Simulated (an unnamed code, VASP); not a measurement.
## Two plane-wave programs on C

Contents of INCAR:

```
SYSTEM = C
ALGO     = Normal         ! electronic algorithm
DIPOL    = 0.5 0.5 0.314
EDIFF    = 1E-7           ! SCF threshold, eV
ENCUT    = 520            ! plane-wave cutoff, eV
GGA      = PE             ! functional
IDIPOL   = 3            
ISIF     = 2              ! what is computed and relaxed
ISMEAR   = 0              ! smearing method
LASPH    = .TRUE.         ! aspherical terms in the spheres
LCHARG   = .TRUE.         ! write CHGCAR
LDIPOL   = .TRUE.       
LELF     = .TRUE.         ! ELF
LREAL    = .FALSE.        ! projectors in reciprocal space
LVACPOTAV= .TRUE.       
LVHAR    = .TRUE.       
LWAVE    = .FALSE.        ! write WAVECAR
NBANDS   = 16             ! bands
NELM     = 100            ! most SCF steps
PREC     = Accurate       ! precision mode
SIGMA    = 0.2            ! smearing width, eV
```

KPOINTS

```
k-points
0
G
  10 10 1
  0 0 0
```

POSCAR

```
C
1.0
    4.9328219944     -0.0000005797      0.0000000000
   -1.2332052476      2.1359747247      0.0000000000
    0.0000000000      0.0000000000     23.9071048000
C
4
Direct
    0.1666666667      0.6666666667      0.3137142729
    0.6666666667      0.6666666667      0.3137142729
    0.3333333333      0.3333333333      0.3137142729
    0.8333333333      0.3333333333      0.3137142729
```

Input for the unnamed code:

```yaml
crystal:
  lattice:
    - [4.9328219944, -5.797e-07, 0.0]
    - [-1.2332052476, 2.1359747247, 0.0]
    - [0.0, 0.0, 23.9071048]
  atoms:
    - { symbol: C, position: [0.1666666667, 0.6666666667, 0.3137142729] }
    - { symbol: C, position: [0.6666666667, 0.6666666667, 0.3137142729] }
    - { symbol: C, position: [0.3333333333, 0.3333333333, 0.3137142729] }
    - { symbol: C, position: [0.8333333333, 0.3333333333, 0.3137142729] }
  periodic: [true, true, false]
basis:
  ecutwfc: 420
kpoints:
  mp_grid: { grid: [10, 10, 1] }
hamiltonian:
  xc: pbe
scf:
  occupations: { method: gaussian, width: 0.2 }
  lower_state_search: "off"
output:
  forces: true
  stress: true
  eigenvalues: true
```

Alike in both runs: task single point; functional PBE; k mesh 10 × 10 × 1; occupations gaussian, width 0.2 eV; no spin polarisation.

```csv
,VASP,unnamed code
version,VASP 6.6.1,unnamed code
potentials or method,"VASP PAW PBE potentials, release 64 (C)","scalar-relativistic, plane waves, PAW"
plane-wave cutoff (eV),520,420
valence electrons in the cell,16,16
```

|  | VASP | unnamed code | unnamed code less VASP |
| --- | --- | --- | --- |
| gap on the k mesh at the Fermi level (eV) | 0.87 | 0.87 | 0.000 |
| least direct gap on the mesh (eV) | 0.87 | 0.87 | 0.000 |
| rms of the force components (eV/Å) | 0.032 | 0.032 | +0.0001 |

Atom by atom the forces differ by 0.000 eV/Å (rms over components).

How long it took:

|  | unnamed code | VASP |
| --- | --- | --- |
| wall time | 16 s | not given |
| run on | 1 thread | 1 core |
| processor | Intel Xeon at 2.5 GHz (Skylake/Cascade Lake) | Intel Xeon 6975P-C (Granite Rapids) |
| launch command | `dft run input.yaml --threads 1 --pin off --max-ram 2560MiB --backend cpu --events-out ev --progress --plain --runs-dir out` | `mpirun -np 1 vasp_std > vasp.out` |

Each run was timed once on a host shared with other jobs, which can slow it. A run may also have computed things that aren't shown. The unnamed code was a development build.
